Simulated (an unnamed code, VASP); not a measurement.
**Hg in VASP and in the unnamed code**

```
Hg
1.0
     1.74632    1.00824    2.14788
    -1.74632    1.00824    2.14788
     0.00000   -2.01648    2.14788
Hg
1
Direct
  0.00000 0.00000 0.00000
```

Alike in both runs: task single point; functional LDA; k mesh 11 × 11 × 11; occupations methfessel-paxton of order 1, width 0.03 eV; no spin polarisation.

|  | VASP | unnamed code |
| --- | --- | --- |
| version | VASP 6.6.1 | unnamed code |
| potentials or method | VASP PAW LDA potentials, release 64 (Hg), cutoff 520 eV | plane waves (420 eV) with PAW, scalar-relativistic |
| valence electrons in the cell | 12 | 20 |

|  | VASP | unnamed code | unnamed code less VASP |
| --- | --- | --- | --- |
| pressure (GPa) | 0.9 | 0.2 | -0.69 |
| traceless stress, the component that is largest in VASP (GPa) | 0.61 | 0.21 | -0.396 |

LDA's correlation is that of Perdew and Zunger in VASP and of Perdew and Wang (1992) in the unnamed code. VASP's potentials hold 12 valence electrons a cell and the unnamed code's 20, so a difference there can come from the potentials and not from the codes.

Neither program's run includes spin-orbit coupling.

Run times:

|  | VASP | unnamed code |
| --- | --- | --- |
| wall time | not given | 0.92 s |
| run on | 1 core | 2 threads |
| processor | Intel Xeon 8259CL | Arm Neoverse V2 |
| launch command | `mpirun -np 1 vasp_std > vasp.out` | `dft run input.yaml --threads 2 --pin off --max-ram 5120MiB --backend cpu --events-out ev --progress --plain --runs-dir out` |

Each run was timed once on a host shared with other jobs, which can slow it. A time includes anything else that the run computed. The unnamed code was a development build.
